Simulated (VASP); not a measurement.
Wanted: the native input for a VASP 6.6.1 run.

```
Task                   : single point
Functional             : PBE
Potentials or basis    : VASP PAW PBE potentials, release 64 (Ti_sv, Te)
Cutoff                 : 500 eV
k mesh                 : 6 × 6 × 4
Occupations            : gaussian, width 0.05 eV
Spin                   : no spin polarisation
Dipole correction      : no
Further INCAR settings : ALGO = Normal; EDIFF = 1e-06; NBANDS = 19
```

The structure of TiTe2 lies in POSCAR:

```
TiTe2
1.0
    3.7623956771     -0.0000000001      0.0000000000
   -1.8811978385      3.2583302355      0.0000000000
    0.0000000000      0.0000000000      6.5485410275
Ti Te
1 2
Direct
    0.0000000000      0.0000000000      0.0000000000
    0.3333333333      0.6666666667      0.2622674881
    0.6666666667      0.3333333333      0.7377325119
```

One way to write it, as run:

INCAR

```
  PREC = Accurate
  ENCUT = 500
  EDIFF = 1E-6
  ISMEAR = 0
  SIGMA = 0.05
  LREAL = False
  LASPH = True
  NELM = 120
  ALGO = Normal
  ISIF = 2
  LWAVE = False
  LCHARG = False
  GGA = PE
  NBANDS = 19
  GGA_COMPAT = False
```

KPOINTS

```
regular mesh
0
Gamma
  6 6 4
```

Potentials or basis: VASP PAW PBE potentials, release 64 (Ti_sv, Te).

Run with:

```console
$ cat potpaw_PBE.64/Ti_sv/POTCAR potpaw_PBE.64/Te/POTCAR > POTCAR
$ mpirun -np 1 vasp_std > vasp.out
```

Results of the run:

```
Pressure               : 0.7 GPa
Largest force          : 0.045 eV/Å
Band gap on the k mesh : zero (bands 12 and 13 overlap by 0.70 eV)
```

Caveat: spin-orbit coupling is left out, which moves the levels of the heavy elements; this functional lacks dispersion, which binds layers or chains, so the pressure and a relaxed spacing across them are unreliable.

Run time: 33 s on 1 thread of Intel Xeon 8481C, on a shared host, peak memory 0.2 GiB.
